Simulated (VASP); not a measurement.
Input of a VASP 6.6.1 run:

The input INCAR:

```
PREC     = Accurate       # precision mode
ENCUT    = 520            # plane-wave cutoff, eV
EDIFF    = 1E-7           # SCF threshold, eV
ISMEAR   = -1             # smearing method
SIGMA    = 0.02           # smearing width, eV
LREAL    = Auto         
LASPH    = True           # aspherical terms in the spheres
NELM     = 60             # most SCF steps
ALGO     = Normal         # electronic algorithm
ISIF     = 2              # what is computed and relaxed
LWAVE    = False          # write WAVECAR
LCHARG   = False          # write CHGCAR
GGA      = PE             # functional
NBANDS   = 164            # bands
NELECT   = 254.0
```

KPOINTS

```
regular mesh
0
Gamma
  2 2 2
```

The input POSCAR:

```
C62N
1.0
    7.1400000000      0.0000000000      0.0000000000
    0.0000000000      7.1400000000      0.0000000000
    0.0000000000      0.0000000000      7.1400000000
C N
62 1
Direct
    0.5116676471     -0.0082570028      0.0100518207
    0.6250554622      0.1222152661      0.1247445378
    0.7485985994      0.2491768908     -0.0003166667
    0.8739969188      0.3742514006      0.1246271709
    0.7525078431     -0.0003938375      0.2527908964
    0.8771518207      0.1245316527      0.3773952381
   -0.0013878151      0.0004441176      0.0009906162
    0.1245350140      0.1253588235      0.1235701681
    0.2391029412      0.2556581232      0.0051735294
    0.3720981793      0.3701277311      0.1200457983
    0.4982320728      0.4976399160     -0.0023193277
    0.6237291317      0.6229728291      0.1234459384
    0.7502645658      0.7483613445     -0.0003990196
    0.8745761905      0.8741119048      0.1257614846
    0.2500029412      0.0002184874      0.2492697479
    0.3744626050      0.1243261905      0.3747717087
    0.4987492997      0.2478359944      0.2478785714
    0.6240060224      0.3734196078      0.3733768908
    0.7491647059      0.4990005602      0.2492184874
    0.8749677871      0.6246647059      0.3747456583
    0.4992889356     -0.0002042017      0.5006152661
    0.6232175070      0.1253946779      0.6262428571
    0.7504792717      0.2491827731      0.4988035014
    0.8740747899      0.3755162465      0.6243943978
    0.7490724090      0.0002609244      0.7504074230
    0.8734394958      0.1252547619      0.8752656863
   -0.0014743697      0.5014544818      0.0000005602
    0.1251747899      0.6254518207      0.1245215686
    0.2512051821      0.7525553221     -0.0009605042
    0.3767112045      0.8770411765      0.1232404762
   -0.0009766106      0.2493794118      0.2512883754
    0.1251833333      0.3744987395      0.3749561625
    0.2504596639      0.4992138655      0.2490180672
    0.3755376751      0.6238425770      0.3738296919
    0.5002026611      0.7482166667      0.2500515406
    0.6257484594      0.8741984594      0.3751404762
    0.0033865546      0.0010523810      0.5039855742
    0.1276163866      0.1274624650      0.6312309524
    0.2513899160      0.2501333333      0.5018126050
    0.3764792717      0.3736879552      0.6265233894
    0.5003070028      0.5002795518      0.4984022409
    0.6253574230      0.6252334734      0.6246007003
    0.7510624650      0.7503355742      0.5005322129
    0.8762309524      0.8760935574      0.6264152661
    0.5099565826      0.2582949580      0.7416550420
    0.6236159664      0.3731591036      0.8724528011
    0.7511022409      0.5016595238      0.7499547619
    0.8758067227      0.6261925770      0.8750123249
    0.0005243697      0.7501082633      0.2507439776
    0.1263400560      0.8756540616      0.3761281513
    0.0001560224      0.5003855742      0.4998649860
    0.1257630252      0.6258323529      0.6252792717
    0.2511221289      0.7505301120      0.5004728291
    0.3765484594      0.8749061625      0.6241480392
   -0.0015894958      0.2519305322      0.7510396359
    0.1239988796      0.3746663866      0.8756943978
    0.2496022409      0.4998064426      0.7499156863
    0.3741742297      0.6251766106      0.8739998599
    0.4989560224      0.7514327731      0.7501432773
    0.6234882353      0.8764803922      0.8760834734
    0.0021274510      0.7526392157      0.7508603641
    0.1262070028      0.8803239496      0.8761109244
    0.2520894958      0.0188731092      0.7646246499
```

Potentials or basis: VASP PAW PBE potentials, release 64 (C, N).

Command:

```bash
$ cat potpaw_PBE.64/C/POTCAR potpaw_PBE.64/N/POTCAR > POTCAR
$ mpirun -np 1 vasp_std > vasp.out
```

Problem. Predict the largest force.

Solution. 4.780 eV/Å.

Forces in eV/Å, atoms in the order of the input:
```
C   -0.083  0.148 -0.020
C    0.007  0.090  0.011
C    0.048  0.058  0.033
C    0.052  0.035  0.017
C   -0.027  0.084 -0.016
C   -0.051  0.018 -0.053
C    0.173  0.154 -0.106
C    0.225  0.108 -0.037
C    0.311  0.613  0.697
C   -0.018  0.281  0.295
C    0.054  0.077  0.085
C    0.025  0.062  0.035
C    0.046  0.055  0.022
C    0.094  0.058 -0.053
C    0.027  0.025 -0.010
C    0.040  0.052  0.017
C    0.030  0.090  0.073
C    0.024  0.041  0.056
C    0.014  0.026  0.012
C   -0.001  0.003  0.006
C    0.011  0.186  0.080
C    0.028  0.076  0.092
C    0.037  0.029  0.031
C    0.124 -0.026  0.045
C    0.021  0.011  0.009
C    0.046  0.026  0.029
C    0.059  0.002 -0.007
C    0.021  0.088 -0.018
C    0.057  0.059 -0.040
C    0.042  0.093 -0.026
C    0.018  0.025  0.030
C    0.021  0.004  0.101
C    0.072  0.219  0.207
C    0.000  0.200  0.204
C   -0.009  0.067  0.024
C   -0.096  0.041  0.094
C   -0.220  0.021 -0.242
C   -0.100 -0.593 -0.246
C    0.040 -0.121  0.085
C    0.053 -0.082  0.155
C   -0.023  0.011  0.077
C   -0.081  0.096  0.016
C   -0.032  0.001 -0.005
C   -0.064 -0.016 -0.051
C    0.116  0.163  0.157
C    0.109  0.123  0.062
C    0.071  0.077  0.086
C    0.064  0.052  0.001
C    0.004  0.014 -0.026
C   -0.051  0.027 -0.061
C    0.016 -0.014  0.033
C   -0.010 -0.031  0.035
C   -0.083  0.072  0.057
C   -0.762  0.846  0.814
C    0.203 -0.186  0.106
C    0.295 -0.137  0.087
C    0.042 -0.050  0.044
C    0.040  0.004  0.065
C    0.013  0.074  0.160
C    0.011  0.080  0.043
C   -0.086 -0.085 -0.010
C    0.225  0.152 -0.561
N   -1.231 -3.672 -2.801
```

Caveat: the k points lie up to 0.44 Å⁻¹ apart; the cell carries a net charge on a neutralising background, which shifts energy and pressure.

Run time: the PBE single point behind this (63 atoms in its input) took 33 min (wall time) on one MPI rank of Intel Xeon 8259CL. The host was shared with other jobs.
